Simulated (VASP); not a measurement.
# LiSi16C16 (a cell with a defect) in VASP: notebook, part 2 of 2

VASP 6.6.1. The steps go on from the part before.

## (3) Single point, PBE

INCAR

```
SYSTEM = LiSi16C16
  ALGO = Normal
  EDIFF = 1E-6
  ENCUT = 650
  GGA = PE
  GGA_COMPAT = .FALSE.
  ISIF = 2
  ISMEAR = -1
  LASPH = .TRUE.
  LCHARG = .TRUE.
  LELF = .TRUE.
  LREAL = Auto
  LVHAR = .TRUE.
  LWAVE = .FALSE.
  NBANDS = 88
  NELECT = 130.0
  NELM = 120
  PREC = Accurate
  SIGMA = 0.01
```

KPOINTS

```
Automatic mesh
0
Gamma
  1 1 1
  0.25 0.25 0.25
```

POSCAR

```
LiSi16C16
1.0
   -4.3797050000      4.3797050000     -4.3797050000
    4.3797050000      4.3797050000      4.3797050000
    4.3797050000     -4.3797050000     -4.3797050000
Si C Li
16 16 1
Direct
   -0.0002882614     -0.0003085824      0.7521385573
   -0.0002847224      0.2491606170      0.5026149021
   -0.0002513868      0.5113227946      0.2788509728
   -0.0002854074      0.7504315930      0.0022343971
    0.2462674998      0.0005058560      0.5014208720
    0.2498212779      0.2498372607      0.2523320635
    0.2762123248      0.5113264478      0.0021171517
    0.2523883458      0.7539773798      0.7556607123
    0.4989244709      0.0005253779      0.2488085385
    0.5001669062      0.2491885869      0.0022270906
    0.5005018603      0.5013133305      0.7496000301
    0.4992732387      0.7487409540      0.5017812844
    0.7495955778     -0.0002672554      0.0022211542
    0.7231959687      0.2348009740      0.7255949887
    0.7470319348      0.5012999734      0.5029846759
    0.7531500409      0.7539400485      0.2548580327
   -0.0002915721     -0.0006007254      0.0022355387
   -0.0003002485      0.2505117354      0.7510851758
   -0.0002957962      0.5021654426      0.5139990022
   -0.0002927138      0.7502463065      0.2540332054
    0.2499612417      0.0012835339      0.7523897157
    0.2495503693      0.2510976196      0.5023179643
    0.2508398397      0.5016480562      0.2534282560
    0.2515703683      0.7503261064      0.0022423885
    0.4879999909     -0.0095580638      0.4905390888
    0.4997954200      0.2510953363      0.2520459711
    0.5113983704      0.5021432950      0.0022477541
    0.4996217782      0.7510004669      0.7519525858
    0.7498782452      0.0012573906      0.2524826444
    0.7485624032      0.2504942684      0.0022806331
    0.7478606436      0.4984650793      0.7503950609
    0.7494580114      0.7510301493      0.5021362169
   -0.0002977369      0.3993518970      0.0022406760
```

Potentials or basis: VASP PAW PBE potentials, release 64 (Si, C, Li_sv).

Command:

```bash
> cat potpaw_PBE.64/Si/POTCAR potpaw_PBE.64/C/POTCAR potpaw_PBE.64/Li_sv/POTCAR > POTCAR
> mpirun -np 1 vasp_std > vasp.out
```

OUTCAR:

```text
SYSTEM = LiSi16C16
   EDIFF = 1E-6
   ENCUT = 650
   GGA = PE
   ISIF = 2
   ISMEAR = -1
   LASPH = .TRUE.
   LREAL = Auto
   NELECT = 130.0
   NELM = 120
   PREC = Accurate

 ion  position               nearest neighbor table
   1  1.000  1.000  0.752-  21 1.89  32 1.89  17 1.90  18 1.91   5 3.08  16 3.08   8 3.09  15 3.09
                             2 3.09   4 3.09   6 3.10  13 3.10  12 3.10  10 3.10
   2  1.000  0.249  0.503-  18 1.88  22 1.89  29 1.89  19 1.89   3 3.01   5 3.07  16 3.07   1 3.09
                             6 3.10  13 3.10  14 3.10   7 3.10  11 3.10   9 3.10   8 3.13  15 3.13
   3  1.000  0.511  0.279-  19 1.81  20 1.88  33 1.98  23 2.00  30 2.00   8 2.96  15 2.96   2 3.01
                             5 3.03  16 3.04  12 3.10  10 3.10
   4  1.000  0.750  0.002-  17 1.89  20 1.91  31 1.91  24 1.91  33 2.66   5 3.09  16 3.09   9 3.09
                            11 3.09   8 3.09  15 3.09   1 3.09   6 3.09  13 3.09
   5  0.246  0.001  0.501-  20 1.88  25 1.89  22 1.89  21 1.89  14 2.96   3 3.03  16 3.05   2 3.07
                             1 3.08   6 3.09   4 3.09   8 3.10  10 3.10  11 3.10  12 3.13   9 3.13
   6  0.250  0.250  0.252-  26 1.89  22 1.89  17 1.90  23 1.90  15 3.08  11 3.08   9 3.09   5 3.09
                            12 3.09   4 3.09   1 3.10  13 3.10   2 3.10  10 3.10
   7  0.276  0.511  0.002-  27 1.81  24 1.88  33 1.98  18 2.00  23 2.00  11 2.95  16 2.96  10 3.02
                             8 3.03   9 3.03   2 3.10  12 3.10
   8  0.252  0.754  0.756-  24 1.88  19 1.89  21 1.89  28 1.89   3 2.96   7 3.03   9 3.05  10 3.07
                            13 3.08   1 3.09   4 3.09  12 3.10   5 3.10  11 3.10   2 3.13  15 3.13
   9  0.499  0.001  0.249-  24 1.88  25 1.89  26 1.89  29 1.89  14 2.95   7 3.03   8 3.05  10 3.07
[... 16 lines left out ...]
  18  1.000  0.251  0.751-  33 1.86   2 1.88   1 1.91  14 2.00   7 2.00
  19  1.000  0.502  0.514-   3 1.81  15 1.89   8 1.89   2 1.89
  20  1.000  0.750  0.254-  16 1.88   5 1.88   3 1.88   4 1.91
  21  0.250  0.001  0.752-   8 1.89  10 1.89   5 1.89   1 1.89
  22  0.250  0.251  0.502-   5 1.89   2 1.89  11 1.89   6 1.89
  23  0.251  0.502  0.253-  33 1.86  12 1.88   6 1.90   3 2.00   7 2.00
  24  0.252  0.750  0.002-   9 1.88   8 1.88   7 1.88   4 1.91
  25  0.488  0.990  0.491-  14 1.81   5 1.89   9 1.89  12 1.89
  26  0.500  0.251  0.252-   9 1.89  10 1.89  15 1.89   6 1.89
  27  0.511  0.502  0.002-   7 1.81  16 1.89  11 1.89  10 1.89
  28  0.500  0.751  0.752-  11 1.89  12 1.89   8 1.89  13 1.89
  29  0.750  0.001  0.252-  16 1.89   2 1.89   9 1.89  13 1.89
  30  0.749  0.250  0.002-  33 1.86  10 1.88  13 1.90   3 2.00  14 2.00
  31  0.748  0.498  0.750-  11 1.88  15 1.88  14 1.88   4 1.91
  32  0.749  0.751  0.502-  15 1.89  12 1.89  16 1.89   1 1.89
  33  1.000  0.399  0.002-  18 1.86  23 1.86  30 1.86   7 1.98  14 1.98   3 1.98   4 2.66

  LATTYP: Found a body centered cubic cell.
 ALAT       =     8.7594100000

  Lattice vectors:

 A1 = (  -4.3797050000,   4.3797050000,  -4.3797050000)
 A2 = (   4.3797050000,   4.3797050000,   4.3797050000)
 A3 = (   4.3797050000,  -4.3797050000,  -4.3797050000)

Analysis of symmetry for initial positions (statically):
=====================================================================
 Subroutine PRICEL returns:
 Original cell was already a primitive cell.

 Routine SETGRP: Setting up the symmetry group for a
 body centered cubic supercell.

 Subroutine GETGRP returns: Found  1 space group operations
 (whereof  1 operations were pure point group operations)
 out of a pool of 48 trial point group operations.

The static configuration has the point symmetry C_1 .

Analysis of symmetry for dynamics (positions and initial velocities):
=====================================================================
 Subroutine PRICEL returns:
 Original cell was already a primitive cell.

 Routine SETGRP: Setting up the symmetry group for a
 body centered cubic supercell.

 Subroutine GETGRP returns: Found  1 space group operations
[... 131 lines left out ...]
 SYSTEM =  LiSi16C16
   PREC   = accura    normal or accurate (medium, high low for compatibility)
   ISTART =      0    job   : 0-new  1-cont  2-samecut
   ICHARG =      2    charge: 1-file 2-atom 10-const
   ISPIN  =      1    spin polarized calculation?
   LNONCOLLINEAR =      F non collinear calculations
   LSORBIT =      F    spin-orbit coupling
   LASPH  =      T    aspherical Exc in radial PAW
   ENCUT  =  650.0 eV  47.77 Ry    6.91 a.u.  15.77 15.77 15.77*2*pi/ulx,y,z
   NELM   =    120;   NELMIN=  2; NELMDL= -5     # of ELM steps
   EDIFF  = 0.1E-05   stopping-criterion for ELM
   LREAL  =      T    real-space projection
   EDIFFG = 0.1E-04   stopping-criterion for IOM
   NSW    =      0    number of steps for IOM
   IBRION =     -1    ionic relax: 0-MD 1-quasi-New 2-CG
   NFREE  =      0    steps in history (QN), initial steepest desc. (CG)
   ISIF   =      2    stress and relaxation
   ISYM   =      2    0-nonsym 1-usesym 2-fastsym
   POTIM  = 0.5000    time-step for ionic-motion
   TEBEG  =    0.0;   TEEND  =   0.0 temperature during run
   PSTRESS=    0.0 pullay stress
   NELECT =     130.0000    total number of electrons
   NUPDOWN=      -1.0000    fix difference up-down
   EMIN   =  10.00;   EMAX   =-10.00  energy-range for DOS
   EFERMI =   0.00;   METHOD = LEGACY
   ISMEAR =    -1;   SIGMA  =   0.01  broadening in eV -4-tet -1-fermi 0-gaus
   EFERMI_NEDOS =   21; number of points for ismear=-14 and -15
   IALGO  =     38    algorithm
   IMIX   =      4    mixing-type and parameters
     AMIX     =   0.40;   BMIX     =  1.00
     AMIX_MAG =   1.60;   BMIX_MAG =  1.00
  volume/ion in A,a.u.               =      10.18        68.72
  Fermi-wavevector in a.u.,A,eV,Ry     =   1.192864  2.254187 19.360078  1.422926
  Thomas-Fermi vector in A             =   2.328892
   LORBIT       =      0    0 simple, 1 ext, 2 COOP (PROOUT), +10 PAW based schemes
   GGA     = PE    functional components
   LHFCALC =     F    Hartree Fock is set to
   AEXX    =    0.0000 exact exchange contribution
   IVDW    =     0    specifies the selected vdW correction
   LEPSILON=     F    determine dielectric tensor
   LRPA    =     F    only Hartree local field effects (RPA)
 non-spin polarized calculation
  energy-cutoff  :      650.00
  volume of cell :      336.04
 maximum number of plane-waves:     12644
 NGX is ok and might be reduce to    64

 number of electron     129.9999999 magnetization

 Free energy of the ion-electron system (eV)
  ---------------------------------------------------
  ext. energy  EPLUGINS =         0.00000000
  ---------------------------------------------------
  free energy    TOTEN  =      -247.16546666 eV

  energy without entropy =     -247.16546666  energy(sigma->0) =     -247.16546666

 E-fermi :   7.8232     XC(G=0): -11.3114

 val. band max:        7.5331810656   @ k =   0.2500   0.2500   0.2500
 cond. band min:      11.4842109647   @ k =   0.2500   0.2500   0.2500
 fundamental gap:      3.9510298991
 Fermi energy:         7.8232014453

 k-point     1 :       0.2500    0.2500    0.2500
  band No.  band energies     occupation
      1     -37.3033      2.00000
      2      -6.0663      2.00000
      3      -6.0659      2.00000
      4      -6.0292      2.00000
      5      -5.8305      2.00000
      6      -3.4931      2.00000
[... 69 lines left out ...]
     76      11.8725      0.00000
     77      12.4510      0.00000
 [bands above 77 left out]

------------------------ aborting loop because EDIFF is reached ----------------------------------------

  FORCE on cell =-STRESS in cart. coord.  units (eV):
  Direction    XX          YY          ZZ          XY          YZ          ZX
  --------------------------------------------------------------------------------------
  -------------------------------------------------------------------------------------
  Total       -1.7451243     -1.7379861     -1.7349956     -3.1409490     -3.1314402     -3.1424221
  in kB       -8.3203652     -8.2863316     -8.2720738    -14.9753472    -14.9300114    -14.9823707
  external PRESSURE =      -8.2929235 kB  Pullay stress =       0.0000000 kB

 VOLUME and BASIS-vectors are now :
 -----------------------------------------------------------------------------
  energy-cutoff  :      650.00
  volume of cell :      336.04
      direct lattice vectors                 reciprocal lattice vectors
    -4.379705000  4.379705000 -4.379705000     0.000000000  0.114162940 -0.114162940
     4.379705000  4.379705000  4.379705000     0.114162940  0.114162940  0.000000000
     4.379705000 -4.379705000 -4.379705000     0.114162940  0.000000000 -0.114162940

 POSITION                                       TOTAL-FORCE (eV/Angst)
 -----------------------------------------------------------------------------------
      3.29406      5.46265     -3.29423        -0.004779      0.006704      0.008301
     -1.08590      3.26840     -5.48851         0.010105     -0.004265     -0.003889
     -0.91788      5.39676     -3.36045         0.037963     -0.003821      0.000349
     -1.08200      7.65534     -1.10157        -0.010790     -0.004337     -0.002931
      1.11971     -1.11528     -3.27244        -0.000616     -0.004405      0.001627
      1.10521      1.08322     -1.10507        -0.002907      0.001510     -0.001222
[... 25 lines left out ...]
      2.20609      4.37249     -2.19232         0.001168     -0.001307     -0.000524
     -2.61954      6.11763     -2.63917         0.013083      0.011696      0.012556
 -----------------------------------------------------------------------------------
    total drift:                               -0.021762      0.004978      0.010885

  FREE ENERGIE OF THE ION-ELECTRON SYSTEM (eV)
  ---------------------------------------------------
  free  energy   TOTEN  =      -247.1654666649 eV

  energy  without entropy=     -247.1654666649  energy(sigma->0) =     -247.16546666
```

Run time: 2.8 min. Hardware: 1 thread of Intel Xeon 8481C, shared host; peak memory 0.55 GiB.

What came out:

| Item | Value |
| --- | --- |
| Free energy | -247.1655 eV |
| Largest force | 0.054 eV/Å |

Forces in eV/Å, atoms in the order of the input:
```
Si  -0.005  0.007  0.008
Si   0.010 -0.004 -0.004
Si   0.038 -0.004  0.000
Si  -0.011 -0.004 -0.003
Si  -0.001 -0.004  0.002
Si  -0.003  0.002 -0.001
Si   0.005  0.031 -0.013
Si   0.003 -0.005 -0.002
Si  -0.002 -0.002 -0.005
Si  -0.001  0.005  0.003
Si  -0.002 -0.004 -0.004
Si  -0.001  0.002  0.007
Si  -0.004 -0.004  0.001
Si   0.007 -0.014  0.031
Si   0.003 -0.003 -0.005
Si  -0.001  0.000 -0.003
C    0.001  0.000  0.000
C   -0.053  0.008  0.007
C   -0.011  0.004  0.002
C    0.006 -0.001 -0.002
C    0.001  0.000 -0.002
C    0.000  0.001  0.002
C    0.001  0.012 -0.045
C   -0.001  0.001  0.002
C    0.000  0.005 -0.007
C    0.002 -0.001  0.002
C    0.000 -0.005  0.004
C    0.003  0.003 -0.001
C    0.000  0.003  0.001
C    0.003 -0.041  0.010
C   -0.002  0.003  0.002
C    0.001 -0.001 -0.001
Li   0.013  0.012  0.013
```

Levels at points of the mesh, in eV from the Fermi level:
| k point | band 62 | band 63 | band 64 | band 65 | band 66 | band 67 | band 68 | band 69 |
| --- | --- | --- | --- | --- | --- | --- | --- | --- |
| (0.25, 0.25, 0.25) | -0.30 | -0.29 | -0.29 | -0.29 | 3.66 | 3.70 | 3.70 | 3.76 |

Caveat: the k points lie up to 1.01 Å⁻¹ apart, too coarse for converged energies, forces and pressures; the cell carries a net charge on a neutralising background, which shifts energy and pressure; the cell is charged against a uniform background, so pressure and absolute levels hang on convention.
